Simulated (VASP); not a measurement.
# Al16SiN15 (a cell with a defect) in VASP: single point with PBE

Aim: the single point of Al16SiN15 (a cell with a defect) with PBE.

All numbers are computed with VASP 6.6.1; they aren't measurements. Logs are shortened: lines on timing, memory, paths and dates and some standing lists are left out, and cuts for length are marked.

## (1) The cell of the first run

The cell holds a defect, 32 atoms: a = 6.260 Å, b = 6.260 Å, c = 10.035 Å, α = 90.00°, β = 90.00°, γ = 120.00°.

## (2) Single point, PBE, collinear spin

Input file INCAR:

```
PREC     = Accurate       # precision mode
ENCUT    = 520            # plane-wave cutoff, eV
EDIFF    = 1E-6           # SCF threshold, eV
ISMEAR   = -1             # smearing method
SIGMA    = 0.01           # smearing width, eV
LREAL    = Auto         
LASPH    = T              # aspherical terms in the spheres
NELM     = 200            # most SCF steps
ALGO     = Normal         # electronic algorithm
ISIF     = 2              # what is computed and relaxed
LWAVE    = F              # write WAVECAR
LCHARG   = F              # write CHGCAR
ISPIN    = 2              # spin polarisation
MAGMOM   = 0 0 0 0 0 0.01 0 0 0 0.01 0 0 0 0.03 0 0 -0.01 0 0 0 0.14 0 0 0 0.14 0 0 0 0.01 0 0.01 0.22 # initial moments
LORBIT   = 11             # projections on sites
NUPDOWN  = 1.0            # fixed moment
GGA      = PE             # functional
NBANDS   = 90             # bands
GGA_COMPAT= F
```

Input file KPOINTS:

```
Automatic mesh
0
Gamma
  1 1 1
```

Input file POSCAR:

```
Al16SiN15
1.0
    6.2595139326      0.0000000578      0.0000000000
   -3.1297570163      5.4208980521      0.0000000000
    0.0000000000      0.0000000000     10.0348065068
Al N Si
16 15 1
Direct
    0.3368422427      0.1643731295      0.2510611880
    0.1655467736      0.3353805483      0.5000728183
    0.3304946828      0.1705790313      0.7567006826
    0.1675019638      0.3331680244      1.0077643417
    0.3379901480      0.6705874582      0.2515249574
    0.1966035186      0.8588377883      0.5155012623
    0.3298541947      0.6604070160      0.7567677136
    0.1767229271      0.8373697679      0.9929320691
    0.8304866636      0.1631714720      0.2514200403
    0.6427681508      0.3048508143      0.5153958906
    0.8404125830      0.1709472475      0.7568335223
    0.6633451225      0.3241625692      0.9929849715
    0.8396165167      0.6616476049      0.2006217129
    0.6488180375      0.8519859050      0.5212936124
    0.8338941067      0.6672376531      0.7485077165
    0.6644089331      0.8361453309      0.9949479156
    0.3308010049      0.1708675553      0.4413101674
    0.1691327253      0.3320240477      0.1963986259
    0.3296769930      0.1710811601      0.9410190515
    0.1678283517      0.3326910787      0.6902029355
    0.3318347052      0.6745563459      0.4440680191
    0.1859018408      0.8386109499      0.1774369216
    0.3302917571      0.6601618524      0.9412422164
    0.1762527695      0.8371598160      0.7023732423
    0.8263449057      0.1687803988      0.4439340915
    0.6625601267      0.3154945434      0.1774687855
    0.8401860415      0.1701973809      0.9413570384
    0.6641064259      0.3248783156      0.7023539195
    0.6661009038      0.8349970579      0.1819548029
    0.8334448959      0.6673153100      0.9429037610
    0.6642270162      0.8366525963      0.7048107252
    0.8311351310      0.6705795908      0.4216327549
```

Potentials or basis: VASP PAW PBE potentials, release 64 (Al, N, Si).

Command:

```sh
$ cat potpaw_PBE.64/Al/POTCAR potpaw_PBE.64/N/POTCAR potpaw_PBE.64/Si/POTCAR > POTCAR
$ mpirun -np 1 vasp_gam > vasp.out
```

OUTCAR:

```text
PREC = Accurate
   ENCUT = 520
   EDIFF = 1E-6
   ISMEAR = -1
   LREAL = Auto
   LASPH = T
   NELM = 200
   ISIF = 2
   ISPIN = 2
   LORBIT = 11
   NUPDOWN = 1.0
   GGA = PE

 ion  position               nearest neighbor table
   1  0.337  0.164  0.251-  18 1.90  17 1.91  26 1.92  22 1.92   4 3.05   9 3.09   5 3.09   2 3.11
                             6 3.13  10 3.13  12 3.14   8 3.14   5 3.17   9 3.17  13 3.17  13 3.17
   2  0.166  0.335  0.500-  17 1.88  20 1.91  21 1.92  25 1.92   5 3.09   9 3.09   6 3.09  10 3.09
                             1 3.11   7 3.12  11 3.12   3 3.13  14 3.14  14 3.14  10 3.18   6 3.19
   3  0.330  0.171  0.757-  19 1.85  20 1.88  24 1.89  28 1.89   6 2.96  10 2.96  12 2.98   8 2.98
                             7 3.07  11 3.07   4 3.08  15 3.13  15 3.13   2 3.13  11 3.19   7 3.19
   4  0.168  0.333  0.008-  19 1.88  18 1.89  23 1.89  27 1.90   9 3.05   1 3.05   5 3.05   3 3.08
                            11 3.08   7 3.08   8 3.13  12 3.13  16 3.13  16 3.13  12 3.14   8 3.14
   5  0.338  0.671  0.252-  22 1.89  29 1.91  18 1.92  21 1.93   4 3.05   9 3.08   2 3.09   1 3.09
                            16 3.12  13 3.13   8 3.15   1 3.17   9 3.18  14 3.19   6 3.20  13 3.21
   6  0.197  0.859  0.516-  17 1.85  24 1.88  21 1.88  32 2.19  10 2.79  14 2.85   3 2.96   7 3.02
                            15 3.06   2 3.09   1 3.13   2 3.19   5 3.20
   7  0.330  0.660  0.757-  23 1.85  24 1.87  31 1.89  20 1.90  14 2.93   8 2.97  16 3.00   6 3.02
                            11 3.06   3 3.07   4 3.08   2 3.12  15 3.13  15 3.13   3 3.19  11 3.20
   8  0.177  0.837  0.993-  22 1.85  23 1.87  19 1.88  30 1.93  13 2.77   7 2.97   3 2.98  12 3.05
                            16 3.06  15 3.08   4 3.13   4 3.14   1 3.14   5 3.15  16 3.20  12 3.21
   9  0.830  0.163  0.251-  26 1.89  29 1.91  18 1.92  25 1.93   4 3.05   5 3.08   2 3.09   1 3.09
[... 17 lines left out ...]
  19  0.330  0.171  0.941-   3 1.85   4 1.88  12 1.88   8 1.88
  20  0.168  0.333  0.690-   3 1.88  11 1.90   7 1.90   2 1.91
  21  0.332  0.675  0.444-   6 1.88  14 1.89   2 1.92   5 1.93
  22  0.186  0.839  0.177-   8 1.85   5 1.89  13 1.89   1 1.92
[... 8 lines left out ...]
  31  0.664  0.837  0.705-  14 1.85  11 1.89   7 1.89  15 1.89
  32  0.831  0.671  0.422-   6 2.19  10 2.19  14 2.21  13 2.22

  LATTYP: Found a hexagonal cell.
 ALAT       =     6.2595139326
 C/A-ratio  =     1.6031287117

  Lattice vectors:

 A1 = (   6.2595139326,   0.0000000578,   0.0000000000)
 A2 = (  -3.1297570163,   5.4208980521,   0.0000000000)
 A3 = (   0.0000000000,   0.0000000000,  10.0348065068)

Analysis of symmetry for initial positions (statically):
=====================================================================
 Subroutine PRICEL returns:
 Original cell was already a primitive cell.

 Routine SETGRP: Setting up the symmetry group for a
 hexagonal supercell.

 Subroutine GETGRP returns: Found  1 space group operations
 (whereof  1 operations were pure point group operations)
 out of a pool of 24 trial point group operations.

The static configuration has the point symmetry C_1 .

Analysis of symmetry for dynamics (positions and initial velocities):
=====================================================================
 Subroutine PRICEL returns:
 Original cell was already a primitive cell.

 Routine SETGRP: Setting up the symmetry group for a
 hexagonal supercell.

 Subroutine GETGRP returns: Found  1 space group operations
 (whereof  1 operations were pure point group operations)
 out of a pool of 24 trial point group operations.

The dynamic configuration has the point symmetry C_1 .

Analysis of structural, dynamic, and magnetic symmetry:
=====================================================================
 Subroutine PRICEL returns:
 Original cell was already a primitive cell.

 Routine SETGRP: Setting up the symmetry group for a
 hexagonal supercell.

 Subroutine GETGRP returns: Found  1 space group operations
 (whereof  1 operations were pure point group operations)
 out of a pool of 24 trial point group operations.

The overall configuration has the point symmetry C_1 .

 Subroutine INISYM returns: Found  1 space group operations
 (whereof  1 operations are pure point group operations),
 and found     1 'primitive' translations

----------------------------------------------------------------------------------------

                                     Primitive cell
[... 116 lines left out ...]
   NGXF,Y,Z  is equivalent  to a cutoff of  25.50, 25.50, 26.51 a.u.
 SYSTEM =  unknown system
   PREC   = accura    normal or accurate (medium, high low for compatibility)
   ISTART =      0    job   : 0-new  1-cont  2-samecut
   ICHARG =      2    charge: 1-file 2-atom 10-const
   ISPIN  =      2    spin polarized calculation?
   LNONCOLLINEAR =      F non collinear calculations
   LSORBIT =      F    spin-orbit coupling
   LASPH  =      T    aspherical Exc in radial PAW
   ENCUT  =  520.0 eV  38.22 Ry    6.18 a.u.  11.64 11.64 18.66*2*pi/ulx,y,z
   NELM   =    200;   NELMIN=  2; NELMDL= -5     # of ELM steps
   EDIFF  = 0.1E-05   stopping-criterion for ELM
   LREAL  =      T    real-space projection
   EDIFFG = 0.1E-04   stopping-criterion for IOM
   NSW    =      0    number of steps for IOM
   IBRION =     -1    ionic relax: 0-MD 1-quasi-New 2-CG
   NFREE  =      0    steps in history (QN), initial steepest desc. (CG)
   ISIF   =      2    stress and relaxation
   ISYM   =      2    0-nonsym 1-usesym 2-fastsym
   POTIM  = 0.5000    time-step for ionic-motion
   TEBEG  =    0.0;   TEEND  =   0.0 temperature during run
   PSTRESS=    0.0 pullay stress
   NELECT =     127.0000    total number of electrons
   NUPDOWN=       1.0000    fix difference up-down
   EMIN   =  10.00;   EMAX   =-10.00  energy-range for DOS
   EFERMI =   0.00;   METHOD = LEGACY
   ISMEAR =    -1;   SIGMA  =   0.01  broadening in eV -4-tet -1-fermi 0-gaus
   EFERMI_NEDOS =   21; number of points for ismear=-14 and -15
   IALGO  =     38    algorithm
   IMIX   =      4    mixing-type and parameters
     AMIX     =   0.40;   BMIX     =  1.00
     AMIX_MAG =   1.60;   BMIX_MAG =  1.00
  volume/ion in A,a.u.               =      10.64        71.81
  Fermi-wavevector in a.u.,A,eV,Ry     =   1.178426  2.226903 18.894257  1.388689
  Thomas-Fermi vector in A             =   2.314755
   LORBIT       =     11    0 simple, 1 ext, 2 COOP (PROOUT), +10 PAW based schemes
   GGA     = PE    functional components
   LHFCALC =     F    Hartree Fock is set to
   AEXX    =    0.0000 exact exchange contribution
   IVDW    =     0    specifies the selected vdW correction
   LEPSILON=     F    determine dielectric tensor
   LRPA    =     F    only Hartree local field effects (RPA)
 spin polarized calculation
  energy-cutoff  :      520.00
  volume of cell :      340.50
 maximum number of plane-waves:      4582
 NGX is ok and might be reduce to    48

 number of electron     126.9999993 magnetization       0.9999856

 Free energy of the ion-electron system (eV)
  ---------------------------------------------------
  ext. energy  EPLUGINS =         0.00000000
  ---------------------------------------------------
  free energy    TOTEN  =      -216.13192602 eV

  energy without entropy =     -216.13192589  energy(sigma->0) =     -216.13192596

 E-fermi :   9.1719     XC(G=0): -10.8680

 val. band max:        9.0250772243   @ k =   0.0000   0.0000   0.0000
 cond. band min:       9.3187121855   @ k =   0.0000   0.0000   0.0000
 fundamental gap:      0.2936349612
 Fermi energy:         9.1001477914

 spin component 1

 k-point     1 :       0.0000    0.0000    0.0000
  band No.  band energies     occupation
      1      -8.8319      1.00000
      2      -7.9474      1.00000
      3      -7.8077      1.00000
      4      -7.0048      1.00000
      5      -6.9758      1.00000
      6      -6.8154      1.00000
[... 67 lines left out ...]
     74      11.9363      0.00000
     75      11.9816      0.00000
 Fermi energy:         9.1718952743

 spin component 2

 k-point     1 :       0.0000    0.0000    0.0000
  band No.  band energies     occupation
      1      -8.8153      1.00000
      2      -7.9348      1.00000
      3      -7.7380      1.00000
      4      -6.9949      1.00000
      5      -6.9374      1.00000
      6      -6.8131      1.00000
[... 67 lines left out ...]
     74      11.9465      0.00000
     75      12.0058      0.00000
 [bands above 75 left out]

------------------------ aborting loop because EDIFF is reached ----------------------------------------

  FORCE on cell =-STRESS in cart. coord.  units (eV):
  Direction    XX          YY          ZZ          XY          YZ          ZX
  --------------------------------------------------------------------------------------
  -------------------------------------------------------------------------------------
  Total       30.5873017     33.3140775     11.1772274      2.3616603      0.7096545     -1.2309775
  in kB      143.9232288    156.7535983     52.5924996     11.1123819      3.3391556     -5.7921507
  external PRESSURE =     117.7564422 kB  Pullay stress =       0.0000000 kB

 VOLUME and BASIS-vectors are now :
 -----------------------------------------------------------------------------
  energy-cutoff  :      520.00
  volume of cell :      340.50
      direct lattice vectors                 reciprocal lattice vectors
     6.259513933  0.000000058  0.000000000     0.159756813  0.092235641  0.000000000
    -3.129757016  5.420898052  0.000000000    -0.000000002  0.184471279  0.000000000
     0.000000000  0.000000000 10.034806507     0.000000000  0.000000000  0.099653142

 POSITION                                       TOTAL-FORCE (eV/Angst)
 -----------------------------------------------------------------------------------
      1.59402      0.89105      2.51935         0.190867     -0.113175     -0.604228
     -0.01342      1.81806      5.01813        -0.133599      0.072156     -0.331541
      1.53487      0.92469      7.59334         0.271685     -0.151542     -0.356589
      0.00575      1.80607      0.07791        -0.110832      0.056096     -0.678437
      0.01688      3.63519      2.52400         0.216719      0.061663     -0.676202
     -1.45731      4.65567      5.17296        -0.132499      0.224454     -0.395567
[... 24 lines left out ...]
      1.53922      4.53541      7.07264        -0.106229      0.052479      0.477172
      3.10375      3.63514      4.23100         0.279770     -0.158429     -0.154198
 -----------------------------------------------------------------------------------
    total drift:                                0.007362     -0.001049      0.014180

  FREE ENERGIE OF THE ION-ELECTRON SYSTEM (eV)
  ---------------------------------------------------
  free  energy   TOTEN  =      -216.1319260247 eV

  energy  without entropy=     -216.1319258928  energy(sigma->0) =     -216.13192596

 total charge

# of ion       s       p       d       tot
------------------------------------------
    1        0.338   0.425   0.000   0.763
    2        0.332   0.431   0.000   0.763
    3        0.348   0.462   0.000   0.810
    4        0.344   0.445   0.000   0.789
    5        0.338   0.426   0.000   0.764
    6        0.377   0.498   0.000   0.875
[... 24 lines left out ...]
   31        1.202   2.702   0.000   3.904
   32        0.797   1.260   0.000   2.057
--------------------------------------------------
tot         24.364  48.889   0.000  73.253

 magnetization (x)

# of ion       s       p       d       tot
------------------------------------------
    1        0.000   0.000   0.000   0.000
    2       -0.001  -0.001   0.000  -0.001
    3        0.001   0.000   0.000   0.001
    4       -0.000   0.000   0.000   0.000
    5       -0.000  -0.001   0.000  -0.001
    6        0.001   0.010   0.000   0.011
[... 24 lines left out ...]
   31        0.000   0.006   0.000   0.006
   32        0.009   0.234   0.000   0.243
--------------------------------------------------
tot          0.024   0.550   0.000   0.573
```

Run time: 3.2 min. Hardware: 1 thread of Intel Xeon (Emerald Rapids), shared host; peak memory 0.55 GiB.

Results:

```
Free energy                                           : -216.1319 eV
Pressure                                              : 11.8 GPa
Largest force                                         : 1.048 eV/Å
Net moment                                            : 1.00 μB per cell
Site moments                                          : Al +0.00, -0.00, +0.01, +0.05 (each value once); N -0.01, -0.00, +0.00, +0.12, +0.01 (each value once); Si +0.24 μB
Valence electrons inside the program's atomic spheres : Al 0.76, 0.81, 0.79, 0.88, 0.80, 0.82, 0.86, 0.75 (each value once); N 3.92, 3.87, 3.91, 3.88, 3.89, 3.85, 3.90 (each value once); Si 2.06
```

Forces on the atoms (eV/Å):
```
Al   0.191 -0.113 -0.604
Al  -0.134  0.072 -0.332
Al   0.272 -0.152 -0.357
Al  -0.111  0.056 -0.678
Al   0.217  0.062 -0.676
Al  -0.132  0.224 -0.396
Al   0.061  0.059 -0.348
Al  -0.021  0.132 -0.375
Al   0.055 -0.221 -0.672
Al  -0.258 -0.002 -0.388
Al  -0.026 -0.084 -0.342
Al  -0.119 -0.052 -0.378
Al  -0.106  0.064 -0.369
Al  -0.427  0.246 -0.466
Al   0.226 -0.135 -0.359
Al  -0.239  0.140 -0.270
N    0.556 -0.322  0.828
N   -0.252  0.138  0.993
N    0.083 -0.045  0.364
N   -0.170  0.117  0.044
N    0.274 -0.047  0.599
N   -0.254 -0.003  0.350
N    0.205 -0.139  0.348
N   -0.200  0.120  0.573
N    0.165 -0.202  0.599
N   -0.122  0.212  0.353
N    0.240 -0.094  0.342
N   -0.223  0.116  0.565
N   -0.161  0.087  0.101
N    0.239 -0.129  0.629
N   -0.106  0.052  0.477
Si   0.280 -0.158 -0.154
```

Caveat: the k points lie up to 1.16 Å⁻¹ apart, too coarse for converged energies, forces and pressures; the total moment is fixed, so each spin has its own Fermi level and the state may be an excited one.
